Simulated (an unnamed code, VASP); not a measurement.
Ag in VASP and in the unnamed code

The input INCAR:

```
SYSTEM = Ag
  ALGO = Normal
  EDIFF = 1E-7
  EDIFFG = -0.001
  ENCUT = 600
  GGA = CA
  IBRION = 2
  ISIF = 3
  ISMEAR = -1
  LASPH = .TRUE.
  LCHARG = .FALSE.
  LREAL = .FALSE.
  LWAVE = .FALSE.
  NELM = 80
  NSW = 80
  PREC = Accurate
  SIGMA = 0.15
```

Contents of KPOINTS:

```
k-points
0
G
  16 16 16
  0 0 0
```

The input POSCAR:

```
Ag
1.0
    0.0000000000      2.0009086786      2.0009086786
    2.0009086786      0.0000000000      2.0009086786
    2.0009086786      2.0009086786      0.0000000000
Ag
1
Direct
    0.0000000000      0.0000000000      0.0000000000
```

Input for the unnamed code:

```yaml
crystal:
  lattice:
    - [0.0, 2.0009086786, 2.0009086786]
    - [2.0009086786, 0.0, 2.0009086786]
    - [2.0009086786, 2.0009086786, 0.0]
  atoms:
    - { symbol: Ag, position: [0.0, 0.0, 0.0] }
basis:
  ecutwfc: 420
kpoints:
  mp_grid: { grid: [16, 16, 16] }
hamiltonian:
  xc: lda
  pseudopotentials: { kind: paw, paw: { folder: soft_1 } }
scf:
  occupations: { method: fermi_dirac, width: 0.15 }
output:
  forces: true
  stress: true
  eigenvalues: true
relax:
  adjacent_minimum: "off"
  f_tol: 0.001
  max_steps: 60
  cell: { stress_tol: 0.01 }
```

Alike in both runs: task relaxation of cell and atoms; functional LDA; k mesh 16 × 16 × 16; occupations fermi-dirac, width 0.15 eV; no spin polarisation.

|  | VASP | unnamed code |
| --- | --- | --- |
| version | VASP 6.6.1 | unnamed code |
| potentials or method | VASP PAW LDA potentials, release 64 (Ag), cutoff 600 eV | scalar-relativistic, plane waves, PAW |
| valence electrons in the cell | 11 | 19 |

The unnamed code gave:

* gap on the k mesh at the Fermi level, each at its own relaxed structure (eV): none
* relaxed volume (Å³/atom): 16.03
* relaxed cell length with the largest relative difference (Å): 2.830

Task: What did VASP give for the same quantities?

Result: gap on the k mesh at the Fermi level, each at its own relaxed structure (eV): none; relaxed volume (Å³/atom): 16.04; relaxed cell length with the largest relative difference (Å): 2.831.

LDA's correlation is that of Perdew and Zunger in VASP and of Perdew and Wang (1992) in the unnamed code. A gap of «none» marks a metal or a gap that the smearing closes. VASP's potentials hold 11 valence electrons a cell and the unnamed code's 19, so a difference there can come from the potentials and not from the codes.

Time and hardware:

|  | VASP | unnamed code |
| --- | --- | --- |
| wall time | not given | 2 s |
| run on | 1 core | 4 threads |
| processor | Intel Xeon 8259CL | Intel Xeon Platinum 8488C (Sapphire Rapids) |
| launch command | `mpirun -np 1 vasp_std > vasp.out` | `dft run input.yaml --threads 4 --pin off --max-ram 10240MiB --backend cpu --events-out ev --progress --plain --runs-dir out` |

Each time is that of a single run on a shared host, so it is rough. The unnamed code's time covers its whole relaxation, of 4 steps. The unnamed code was a development build.
